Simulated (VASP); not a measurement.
# SmW2 (Fm-3m) in VASP: a series of runs

The runs below take SmW2 through relaxation of cell and atoms, single point, with PBE.

Everything below comes from runs of VASP 6.6.1. Logs are shortened: lines on timing, memory, paths and dates and some standing lists are left out, and cuts for length are marked.

## 1. The cell of the first run

The structure is cubic, space group Fm-3m (No. 225). The conventional cell has a = 6.165 Å, b = 6.165 Å, c = 6.165 Å, α = 90.00°, β = 90.00°, γ = 90.00°. Sm (site symmetry m-3m) has 8 W at 2.67 Å within 3.5 Å. W (site symmetry -43m) has 4 Sm at 2.67 Å and 6 W at 3.08 Å within 3.5 Å.

The cell was generated, and may not be a known phase.

## 2. Relaxation of cell and atoms, PBE

INCAR

```
ALGO = Normal
EDIFF = 1E-7
EDIFFG = -0.04
ENCUT = 500
GGA = PE
GGA_COMPAT = F
IBRION = 2
ISIF = 3
ISMEAR = 0
LASPH = T
LCHARG = F
LMAXMIX = 6
LREAL = F
LWAVE = F
NELM = 200
NELMIN = 4
NSW = 90
PREC = Accurate
SIGMA = 0.1
```

KPOINTS

```
k-points
0
Gamma
  6 6 6
```

POSCAR

```
SmW2
1.0
    0.0000000000      3.0823114200      3.0823114200
    3.0823114200      0.0000000000      3.0823114200
    3.0823114200      3.0823114200      0.0000000000
Sm W
1 2
Direct
    0.0000000000      0.0000000000      0.0000000000
    0.2500000000      0.2500000000      0.2500000000
    0.7500000000      0.7500000000      0.7500000000
```

Potentials or basis: VASP PAW PBE potentials, release 64 (Sm_3, W_sv), 4f in core.

On the command line:

```console
cat potpaw_PBE.64/Sm_3/POTCAR potpaw_PBE.64/W_sv/POTCAR > POTCAR
mpirun -np 1 vasp_std > vasp.out
```

OUTCAR:

```text
EDIFF = 1E-7
   EDIFFG = -0.04
   ENCUT = 500
   GGA = PE
   IBRION = 2
   ISIF = 3
   ISMEAR = 0
   LASPH = T
   LREAL = F
   NELM = 200
   NELMIN = 4
   NSW = 90
   PREC = Accurate

 ion  position               nearest neighbor table
   1  0.000  0.000  0.000-   3 2.67   3 2.67   3 2.67   2 2.67   3 2.67   2 2.67   2 2.67   2 2.67

   2  0.250  0.250  0.250-   1 2.67   1 2.67   1 2.67   1 2.67   3 3.08   3 3.08   3 3.08   3 3.08
                             3 3.08   3 3.08
   3  0.750  0.750  0.750-   1 2.67   1 2.67   1 2.67   1 2.67   2 3.08   2 3.08   2 3.08   2 3.08
                             2 3.08   2 3.08

  LATTYP: Found a face centered cubic cell.
 ALAT       =     6.1646228400

  Lattice vectors:

 A1 = (   0.0000000000,   3.0823114200,   3.0823114200)
 A2 = (   3.0823114200,   0.0000000000,   3.0823114200)
 A3 = (   3.0823114200,   3.0823114200,   0.0000000000)

Analysis of symmetry for initial positions (statically):
=====================================================================
 Subroutine PRICEL returns:
 Original cell was already a primitive cell.

 Routine SETGRP: Setting up the symmetry group for a
 face centered cubic supercell.

 Subroutine GETGRP returns: Found 48 space group operations
 (whereof 48 operations were pure point group operations)
 out of a pool of 48 trial point group operations.

The static configuration has the point symmetry O_h .

Analysis of symmetry for dynamics (positions and initial velocities):
=====================================================================
 Subroutine PRICEL returns:
 Original cell was already a primitive cell.

 Routine SETGRP: Setting up the symmetry group for a
 face centered cubic supercell.

 Subroutine GETGRP returns: Found 48 space group operations
 (whereof 48 operations were pure point group operations)
 out of a pool of 48 trial point group operations.

The dynamic configuration has the point symmetry O_h .

 Subroutine INISYM returns: Found 48 space group operations
 (whereof 48 operations are pure point group operations),
 and found     1 'primitive' translations

----------------------------------------------------------------------------------------

                                     Primitive cell

  volume of cell :      58.5679

  direct lattice vectors                    reciprocal lattice vectors
     0.000000000  3.082311420  3.082311420    -0.162215926  0.162215926  0.162215926
     3.082311420  0.000000000  3.082311420     0.162215926 -0.162215926  0.162215926
     3.082311420  3.082311420  0.000000000     0.162215926  0.162215926 -0.162215926

  length of vectors
     4.359046614  4.359046614  4.359046614     0.280966225  0.280966225  0.280966225

  position of ions in fractional coordinates (direct lattice)
     0.000000000  0.000000000  0.000000000
     0.250000000  0.250000000  0.250000000
     0.750000000  0.750000000  0.750000000

  ion indices of the primitive-cell ions
   primitive index   ion index
                 1           1
                 2           2
                 3           3

----------------------------------------------------------------------------------------

 KPOINTS: k-points

Automatic generation of k-mesh.
 Grid dimensions read from file:
 generate k-points for:    6    6    6

 Generating k-lattice:

  Cartesian coordinates                     Fractional coordinates (reciprocal lattice)
    -0.027035988  0.027035988  0.027035988     0.166666667  0.000000000  0.000000000
     0.027035988 -0.027035988  0.027035988     0.000000000  0.166666667  0.000000000
     0.027035988  0.027035988 -0.027035988     0.000000000  0.000000000  0.166666667

  Length of vectors
     0.046827704  0.046827704  0.046827704

  Shift w.r.t. Gamma in fractional coordinates (k-lattice)
     0.000000000  0.000000000  0.000000000

 Subroutine IBZKPT returns following result:
 ===========================================

 Found     16 irreducible k-points:

 Following reciprocal coordinates:
            Coordinates               Weight
  0.000000  0.000000  0.000000      1.000000
  0.166667  0.000000  0.000000      8.000000
  0.333333  0.000000  0.000000      8.000000
  0.500000  0.000000  0.000000      4.000000
  0.166667  0.166667  0.000000      6.000000
  0.333333  0.166667  0.000000     24.000000
[... 8 lines left out ...]
 -0.333333  0.333333  0.166667     24.000000
 -0.333333  0.500000  0.166667     12.000000
   k-points           NKPTS =     16   k-points in BZ     NKDIM =     16   number of bands    NBANDS=     23
   number of dos      NEDOS =    301   number of ions     NIONS =      3
   total plane-waves  NPLWV =  32768
   dimension x,y,z NGX =    32 NGY =   32 NGZ =   32
   dimension x,y,z NGXF=    64 NGYF=   64 NGZF=   64
   ions per type =               1   2
   NGX,Y,Z   is equivalent  to a cutoff of  12.20, 12.20, 12.20 a.u.
   NGXF,Y,Z  is equivalent  to a cutoff of  24.41, 24.41, 24.41 a.u.
 SYSTEM =  unknown system
   PREC   = accura    normal or accurate (medium, high low for compatibility)
   ISTART =      0    job   : 0-new  1-cont  2-samecut
   ICHARG =      2    charge: 1-file 2-atom 10-const
   ISPIN  =      1    spin polarized calculation?
   LNONCOLLINEAR =      F non collinear calculations
   LSORBIT =      F    spin-orbit coupling
   LASPH  =      T    aspherical Exc in radial PAW
   ENCUT  =  500.0 eV  36.75 Ry    6.06 a.u.   7.95  7.95  7.95*2*pi/ulx,y,z
   NELM   =    200;   NELMIN=  4; NELMDL= -5     # of ELM steps
   EDIFF  = 0.1E-06   stopping-criterion for ELM
   LREAL  =      F    real-space projection
   EDIFFG = -.4E-01   stopping-criterion for IOM
   NSW    =     90    number of steps for IOM
   IBRION =      2    ionic relax: 0-MD 1-quasi-New 2-CG
   NFREE  =      1    steps in history (QN), initial steepest desc. (CG)
   ISIF   =      3    stress and relaxation
   ISYM   =      2    0-nonsym 1-usesym 2-fastsym
   POTIM  = 0.5000    time-step for ionic-motion
   TEBEG  =    0.0;   TEEND  =   0.0 temperature during run
   PSTRESS=    0.0 pullay stress
   NELECT =      39.0000    total number of electrons
   NUPDOWN=      -1.0000    fix difference up-down
   EMIN   =  10.00;   EMAX   =-10.00  energy-range for DOS
   EFERMI =   0.00;   METHOD = LEGACY
   ISMEAR =     0;   SIGMA  =   0.10  broadening in eV -4-tet -1-fermi 0-gaus
   EFERMI_NEDOS =   21; number of points for ismear=-14 and -15
   IALGO  =     38    algorithm
   IMIX   =      4    mixing-type and parameters
     AMIX     =   0.40;   BMIX     =  1.00
     AMIX_MAG =   1.60;   BMIX_MAG =  1.00
  volume/ion in A,a.u.               =      19.52       131.75
  Fermi-wavevector in a.u.,A,eV,Ry     =   1.429585  2.701523 27.806391  2.043712
  Thomas-Fermi vector in A             =   2.549522
   LORBIT       =      0    0 simple, 1 ext, 2 COOP (PROOUT), +10 PAW based schemes
   GGA     = PE    functional components
   LHFCALC =     F    Hartree Fock is set to
   AEXX    =    0.0000 exact exchange contribution
   IVDW    =     0    specifies the selected vdW correction
   LEPSILON=     F    determine dielectric tensor
   LRPA    =     F    only Hartree local field effects (RPA)
 conjugate gradient relaxation of ions
 non-spin polarized calculation
 Gauss-broadening in eV      SIGMA  =   0.10
  energy-cutoff  :      500.00
  volume of cell :       58.57
 maximum number of plane-waves:      1524
   NGX = 15   NGY = 15   NGZ = 15

--------------------------------------- Ionic step        1  -------------------------------------------

 number of electron      39.0000005 magnetization

 Free energy of the ion-electron system (eV)
  ---------------------------------------------------
  ext. energy  EPLUGINS =         0.00000000
  ---------------------------------------------------
  free energy    TOTEN  =       -23.12651846 eV

  energy without entropy =      -23.10652289  energy(sigma->0) =      -23.11652068

------------------------ aborting loop because EDIFF is reached ----------------------------------------

  FORCE on cell =-STRESS in cart. coord.  units (eV):
  Direction    XX          YY          ZZ          XY          YZ          ZX
  --------------------------------------------------------------------------------------
  -------------------------------------------------------------------------------------
  Total        7.1739287      7.1739287      7.1739287      0.0000000     -0.0000000      0.0000000
  in kB      196.2492903    196.2492903    196.2492903      0.0000000     -0.0000000      0.0000000
  external PRESSURE =     196.2492903 kB  Pullay stress =       0.0000000 kB

 VOLUME and BASIS-vectors are now :
 -----------------------------------------------------------------------------
  energy-cutoff  :      500.00
  volume of cell :       58.57
      direct lattice vectors                 reciprocal lattice vectors
     0.000000000  3.082311420  3.082311420    -0.162215926  0.162215926  0.162215926
     3.082311420  0.000000000  3.082311420     0.162215926 -0.162215926  0.162215926
     3.082311420  3.082311420  0.000000000     0.162215926  0.162215926 -0.162215926
[... 75 lines left out ...]
 POSITION                                       TOTAL-FORCE (eV/Angst)
 -----------------------------------------------------------------------------------
      0.00000      0.00000      0.00000        -0.000000      0.000000     -0.000000
      1.62254      1.62254      1.62254         0.000000     -0.000000      0.000000
      4.86761      4.86761      4.86761        -0.000000      0.000000     -0.000000
 -----------------------------------------------------------------------------------
    total drift:                               -0.000000     -0.000000      0.000000

  FREE ENERGIE OF THE ION-ELECTRON SYSTEM (eV)
  ---------------------------------------------------
  free  energy   TOTEN  =       -23.6310633108 eV

  energy  without entropy=      -23.6031258439  energy(sigma->0) =      -23.61709458

--------------------------------------- Ionic step        4  -------------------------------------------

 number of electron      39.0000010 magnetization

 Free energy of the ion-electron system (eV)
  ---------------------------------------------------
  ext. energy  EPLUGINS =         0.00000000
  ---------------------------------------------------
  free energy    TOTEN  =       -23.63156728 eV

  energy without entropy =      -23.60383219  energy(sigma->0) =      -23.61769974

 E-fermi :   5.8683     XC(G=0): -11.4307

 val. band max:        5.8467461269   @ k =   0.1667   0.0000   0.0000
 cond. band min:       5.9023835464   @ k =  -0.3333   0.3333   0.0000
 fundamental gap:      0.0556374194
 Fermi energy:         5.8683298373

 k-point     1 :       0.0000    0.0000    0.0000
  band No.  band energies     occupation
      1     -68.0978      2.00000
      2     -68.0793      2.00000
      3     -33.3644      2.00000
      4     -32.3602      2.00000
      5     -32.3602      2.00000
      6     -32.3602      2.00000
[... 15 lines left out ...]
     22       8.5864      0.00000
     23       8.5864      0.00000
[... 410 lines left out ...]
 POSITION                                       TOTAL-FORCE (eV/Angst)
 -----------------------------------------------------------------------------------
      0.00000      0.00000      0.00000        -0.000000      0.000000      0.000000
      1.62026      1.62026      1.62026         0.000000      0.000000     -0.000000
      4.86078      4.86078      4.86078        -0.000000     -0.000000      0.000000
 -----------------------------------------------------------------------------------
    total drift:                               -0.000000     -0.000000      0.000000

  FREE ENERGIE OF THE ION-ELECTRON SYSTEM (eV)
  ---------------------------------------------------
  free  energy   TOTEN  =       -23.6315672817 eV

  energy  without entropy=      -23.6038321906  energy(sigma->0) =      -23.61769974

 reached required accuracy - stopping structural energy minimisation
```

It took 2 min on 1 thread of Intel Xeon 8259CL, shared host; peak memory 0.2 GiB.

What came out:

```yaml
Free_energy: -23.6316 eV
Relaxed_volume: 22.69 Å³/atom
Relaxed_cell: a = 4.583 Å, b = 4.583 Å, c = 4.583 Å, α = 60.00°, β = 60.00°, γ = 60.00°
Space_group_after_relaxing_to_0.1_Å: Fm-3m (No. 225)
Energy_gained_by_relaxing: 168.3 meV/atom
Ionic_steps: 4
Pressure_after_relaxing: -0.1 GPa
Band_gap_on_the_k_mesh: zero (an odd number of electrons rules out a gap without spin polarisation)
```

Step by step:
| step | energy change (eV) | largest force (eV/Å) | pressure (GPa) | volume (Å³) |
| --- | --- | --- | --- | --- |
| 1 | 0.0000 | 0.0000 | 19.62 | 58.57 |
| 2 | 0.0535 | 0.0000 | -11.56 | 81.27 |
| 3 | -0.5045 | 0.0000 | -0.48 | 68.34 |
| 4 | -0.5050 | 0.0000 | -0.08 | 68.06 |

Final structure:
```
Sm W
1.0
     0.00000    3.24052    3.24052
     3.24052    0.00000    3.24052
     3.24052    3.24052    0.00000
Sm W
1 2
Direct
  0.00000 0.00000 0.00000
  0.25000 0.25000 0.25000
  0.75000 0.75000 0.75000
```

Caveat: the volume moved by over 15 % at a fixed basis, so the end points are rough; spin-orbit coupling is left out, which moves the levels of the heavy elements; the 4f electrons are frozen in the core, so they carry no moment and show no levels.

(Continued in part 2 of 2.)

The gap in the log of VASP goes by the Fermi energy; the results here count the filled bands.